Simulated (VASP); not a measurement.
# HC6 in VASP: further runs, part 2 of 2

VASP 6.6.1.

### 3 Single point, LDA

File INCAR:

```
SYSTEM = HC6
PREC = Accurate
ENCUT = 520
EDIFF = 1E-7
ISMEAR = 0
SIGMA = 0.1
LREAL = .False.
LASPH = .True.
NELM = 80
ALGO = Fast
ISIF = 2
LWAVE = .False.
LCHARG = .False.
LDIPOL = .True.
IDIPOL = 3
DIPOL = 0.5 0.5 0.301
GGA = CA
NBANDS = 38
```

File KPOINTS:

```
Automatic mesh
0
Gamma
  6 3 1
  0 0 0
```

File POSCAR:

```
HC6
1.0
    4.8889075235      0.0000000000      0.0000000000
   -1.2222268809      8.7842777898      0.0000000000
    0.0000000000      0.0000000000     22.7472999250
C H
12 2
Direct
    0.0193593843      0.0774375370      0.1758450459
    0.5193593842      0.0774375370      0.1758450459
    0.2741992303      0.0967969212      0.2059521363
    0.7741992303      0.0967969212      0.2059521363
    0.2838789224      0.1355156897      0.2661663168
    0.7838789224      0.1355156897      0.2661663168
    0.0386178296      0.1544718076      0.2954947895
    0.5386178296      0.1544718076      0.2954947895
    0.0488209147      0.1952857701      0.3583563417
    0.5488209147      0.1952857701      0.3583563417
    0.3031079910      0.2124325380      0.3845423393
    0.8031079910      0.2124325380      0.3845423393
    0.0488209147      0.1530031838      0.4183925106
    0.0488209147      0.2375683564      0.4183925106
```

Potentials or basis: VASP PAW LDA potentials, release 64 (C, H).

Launch:

```sh
cat potpaw_LDA.64/C/POTCAR potpaw_LDA.64/H/POTCAR > POTCAR
mpirun -np 1 vasp_std > vasp.out
```

OUTCAR:

```text
SYSTEM = HC6
   PREC = Accurate
   ENCUT = 520
   EDIFF = 1E-7
   ISMEAR = 0
   LREAL = .False.
   LASPH = .True.
   NELM = 80
   ISIF = 2
   GGA = CA

 ion  position               nearest neighbor table
   1  0.019  0.077  0.176-   3 1.41   4 1.41
   2  0.519  0.077  0.176-   3 1.41   4 1.41
   3  0.274  0.097  0.206-   5 1.41   1 1.41   2 1.41
   4  0.774  0.097  0.206-   6 1.41   2 1.41   1 1.41
   5  0.284  0.136  0.266-   8 1.40   7 1.40   3 1.41
   6  0.784  0.136  0.266-   7 1.40   8 1.40   4 1.41
   7  0.039  0.154  0.295-   6 1.40   5 1.40   9 1.47
   8  0.539  0.154  0.295-   5 1.40   6 1.40  10 1.47
   9  0.049  0.195  0.358-  12 1.37  11 1.37  13 1.42  14 1.42   7 1.47
  10  0.549  0.195  0.358-  11 1.37  12 1.37   8 1.47
  11  0.303  0.212  0.385-  10 1.37   9 1.37
  12  0.803  0.212  0.385-   9 1.37  10 1.37  14 1.42
  13  0.049  0.153  0.418-  14 0.75   9 1.42
  14  0.049  0.238  0.418-  13 0.75   9 1.42  12 1.42

  LATTYP: Found a simple monoclinic cell.
 ALAT       =     4.8889075235
 B/A-ratio  =     4.6528390680
[... 608 lines left out ...]

  FORCE on cell =-STRESS in cart. coord.  units (eV):
  Direction    XX          YY          ZZ          XY          YZ          ZX
  --------------------------------------------------------------------------------------
  -------------------------------------------------------------------------------------
  Total        0.3636411      4.0157670     13.4113138     -1.1470996      1.2253069     -0.1015640
  in kB        0.5963975      6.5861459     21.9955168     -1.8813256      2.0095912     -0.1665722
  external PRESSURE =       9.7260201 kB  Pullay stress =       0.0000000 kB

 VOLUME and BASIS-vectors are now :
 -----------------------------------------------------------------------------
  energy-cutoff  :      520.00
  volume of cell :      976.89
      direct lattice vectors                 reciprocal lattice vectors
     4.888907524  0.000000000  0.000000000     0.204544675  0.028459938  0.000000000
    -1.222226881  8.784277790  0.000000000     0.000000000  0.113839751  0.000000000
     0.000000000  0.000000000 22.747299925     0.000000000  0.000000000  0.043961261

 POSITION                                       TOTAL-FORCE (eV/Angst)
 -----------------------------------------------------------------------------------
      0.00000      0.68023      4.00000         0.004587      0.460412      2.084679
      2.44445      0.68023      4.00000         0.000167      0.539917      2.012596
      1.22223      0.85029      4.68486        -0.005948     -0.861124     -3.433886
      3.66668      0.85029      4.68486         0.000132     -0.884308     -3.453045
      1.22223      1.19041      6.05457        -0.141365      0.209950      0.993280
      3.66668      1.19041      6.05457         0.147733      0.230013      1.004595
     -0.00000      1.35692      6.72171        -0.000261      0.479815      0.172422
      2.44445      1.35692      6.72171         0.003499      0.399670      0.943387
     -0.00000      1.71544      8.15164         0.001290     -1.027824    -10.460787
      2.44445      1.71544      8.15164         0.061296     -0.503967     -0.811599
      1.22223      1.86607      8.74730        -1.860513     -0.277931      1.668629
      3.66668      1.86607      8.74730         1.842825      0.009713      1.562061
      0.05168      1.34402      9.51730         1.509801     -5.089621      3.235665
     -0.05168      2.08687      9.51730        -1.563243      6.315285      4.482002
 -----------------------------------------------------------------------------------
    total drift:                                0.000541      0.000197      0.000069

  FREE ENERGIE OF THE ION-ELECTRON SYSTEM (eV)
  ---------------------------------------------------
  free  energy   TOTEN  =      -111.7887435524 eV

  energy  without entropy=     -111.7063936418  energy(sigma->0) =     -111.74756860

 vacuum level on the upper side and lower side of the slab         0.667         1.733
```

OSZICAR:

```text
N       E                     dE             d eps       ncg     rms          rms(c)
DAV:   1     0.423728713284E+03    0.42373E+03   -0.16508E+04   888   0.903E+02
DAV:   2    -0.205118302532E+02   -0.44424E+03   -0.41849E+03  1200   0.202E+02
DAV:   3    -0.117235174030E+03   -0.96723E+02   -0.95834E+02   970   0.103E+02
DAV:   4    -0.121274192398E+03   -0.40390E+01   -0.40036E+01   952   0.286E+01
[... 24 lines left out ...]
RMM:  29    -0.111788742243E+03   -0.23837E-05   -0.14401E-07   761   0.890E-04    0.142E-03
RMM:  30    -0.111788742965E+03   -0.72269E-06   -0.63416E-08   641   0.618E-04    0.802E-04
RMM:  31    -0.111788743320E+03   -0.35479E-06   -0.29486E-08   556   0.451E-04    0.307E-04
RMM:  32    -0.111788743461E+03   -0.14039E-06   -0.10937E-08   489   0.363E-04    0.263E-04
RMM:  33    -0.111788743552E+03   -0.91839E-07   -0.41480E-09   437   0.308E-04
   1 F= -.11178874E+03 E0= -.11174757E+03  d E =-.823499E-01
```

stdout:

```text
POSCAR found type information on POSCAR C H
 POSCAR found :  2 types and      14 ions
 scaLAPACK will be used
 LDA part: xc-table for (Slater(with rela. corr.)+CA(PZ))
 , standard interpolation
 POSCAR, INCAR and KPOINTS ok, starting setup
 FFT: planning ... GRIDC
 FFT: planning ... GRID_SOFT
 FFT: planning ... GRID
 WAVECAR not read
 entering main loop
```

It took 22 min on 1 thread of Oxide Virtual Turin-like, shared host; peak memory 0.74 GiB.

Results:

| Quantity | Value |
| --- | --- |
| Free energy | -111.7887 eV |
| Largest force | 10.511 eV/Å |
| Band gap on the k mesh | zero (bands 25 and 26 overlap by 0.05 eV) |

Forces in eV/Å, atoms in the order of the input:
```
C     0.005   0.460   2.085
C     0.000   0.540   2.013
C    -0.006  -0.861  -3.434
C     0.000  -0.884  -3.453
C    -0.141   0.210   0.993
C     0.148   0.230   1.005
C     0.000   0.480   0.172
C     0.003   0.400   0.943
C     0.001  -1.028 -10.461
C     0.061  -0.504  -0.812
C    -1.861  -0.278   1.669
C     1.843   0.010   1.562
H     1.510  -5.090   3.236
H    -1.563   6.315   4.482
```

### 4 Single point, LDA

File INCAR:

```
  ALGO = Fast
  DIPOL = 0.5 0.5 0.301
  EDIFF = 1E-6
  ENCUT = 520
  IDIPOL = 3
  ISIF = 2
  ISMEAR = 0
  LASPH = True
  LCHARG = False
  LDIPOL = True
  LREAL = False
  LWAVE = False
  NBANDS = 38
  NELM = 100
  PREC = Accurate
  SIGMA = 0.1
```

File KPOINTS:

```
k-points
0
Gamma
  6 3 1
```

Edit POSCAR of step 3 so:

```diff
@@ -20,3 +20,3 @@
     0.8031079910      0.2124325380      0.3845423393
-    0.0488209147      0.1530031838      0.4183925106
-    0.0488209147      0.2375683564      0.4183925106
+    0.0488209147      0.1287047909      0.4183925106
+    0.0488209147      0.2618667493      0.4183925106
```

Launch:

```sh
cat potpaw_LDA.64/C/POTCAR potpaw_LDA.64/H/POTCAR > POTCAR
mpirun -np 1 vasp_std > vasp.out
```

It took 20 min on 1 thread of Oxide Virtual Turin-like, shared host; peak memory 0.74 GiB.

It converged, with:

```yaml
Free_energy: -112.7756 eV
Largest_force: 8.339 eV/Å
Band_gap_on_the_k_mesh: zero (bands 25 and 26 overlap by 0.04 eV)
```

Forces in eV/Å, atoms in the order of the input:
```
C    0.016  0.487  2.127
C   -0.003  0.546  2.069
C   -0.007 -0.862 -3.516
C   -0.007 -0.930 -3.572
C   -0.127  0.226  1.060
C    0.142  0.279  1.089
C    0.002  0.297 -0.009
C    0.008  0.348  0.909
C   -0.012 -1.738 -8.156
C    0.137 -0.445 -1.286
C   -1.873 -0.376  3.067
C    1.974  0.651  2.881
H    1.366  0.372  0.878
H   -1.617  1.145  2.459
```

Levels at points of the mesh, in eV from the Fermi level:
```tsv
k point	band 21	band 22	band 23	band 24	band 25	band 26	band 27	band 28	band 29	band 30
(0.00, 0.00, 0.00)	-2.29	-2.27	-1.38	-0.26	-0.01	0.06	0.68	1.33	2.76	3.04
(0.50, 0.00, 0.00)	-2.35	-2.09	-1.84	-0.96	-0.06	-0.05	2.35	2.81	3.85	4.87
```

### 5 The runs side by side

```csv
cell,further INCAR settings,gap on the mesh (eV),largest force (eV/Å)
"as given, atomic positions A",ALGO = Fast; EDIFF = 1e-06; NBANDS = 38,0.04,3.38
"as given, atomic positions B",ALGO = Fast; EDIFF = 1e-07; NBANDS = 38,none,10.51
"as given, atomic positions C",ALGO = Fast; EDIFF = 1e-06; NBANDS = 38,none,8.34
```

Alike in all rows: task single point; level LDA; potentials or basis VASP PAW LDA potentials, release 64 (C, H); no spin polarisation; k mesh 6 × 3 × 1; cutoff (eV) 520; smearing gaussian 0.1 eV.

Caveats: the smearing spreads over this small gap (at least some runs).

Total energies depend on the potentials used, so only differences within one code and one set of settings carry meaning.
